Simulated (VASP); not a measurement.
Set up this calculation in VASP 6.6.1, as the native input.

```yaml
Task: single point
Functional: PBE
Potentials_or_basis: VASP PAW PBE potentials, release 64 (Al, Cu, H)
Cutoff: 520 eV
k_mesh: 9 × 9 × 1
Occupations: gaussian, width 0.1 eV
Spin: no spin polarisation
Dipole_correction: yes
Further_INCAR_settings: ALGO = Normal; EDIFF = 1e-06; NBANDS = 26
```

The structure of Al4Cu2H lies in POSCAR:

```
Al4Cu2H
1.0
    4.0889418899      0.0000000000      0.0000000000
    2.0442840433      3.5412354524      0.0000000000
    0.0000000000      0.0000000000     20.3610078836
Al Cu H
4 2 1
Direct
    0.6667174561      0.6667174561      0.1964539291
    0.3334044385      0.3334044385      0.2784404877
    0.0000542489      0.0000542489      0.3605162434
    0.6667259434      0.6667259434      0.4351949537
    0.0000609473      0.0000609473      0.2374472084
    0.3333908767      0.3333908767      0.4027831442
    1.1111703879      1.4445037212      0.4766843717
```

These files were run (other wordings do the same):

INCAR

```
  PREC = Accurate
  ENCUT = 520
  EDIFF = 1E-6
  ISMEAR = 0
  SIGMA = 0.1
  LREAL = F
  LASPH = T
  NELM = 60
  ALGO = Normal
  ISIF = 2
  LWAVE = F
  LCHARG = F
  LDIPOL = T
  IDIPOL = 3
  DIPOL = 0.5 0.5 0.341
  GGA = PE
  NBANDS = 26
```

KPOINTS

```
regular mesh
0
Gamma
  9 9 1
```

Potentials or basis: VASP PAW PBE potentials, release 64 (Al, Cu, H).

The run is started by

```console
$ cat potpaw_PBE.64/Al/POTCAR potpaw_PBE.64/Cu/POTCAR potpaw_PBE.64/H/POTCAR > POTCAR
$ mpirun -np 1 vasp_std > vasp.out
```

It gave:

```yaml
Largest_force: 0.559 eV/Å
Band_gap_on_the_k_mesh: zero (an odd number of electrons rules out a gap without spin polarisation)
```

It took 11 min on 1 thread of Intel(R) Xeon(R) Platinum 8488C (Sapphire Rapids) (shared host), peak memory 0.54 GiB.
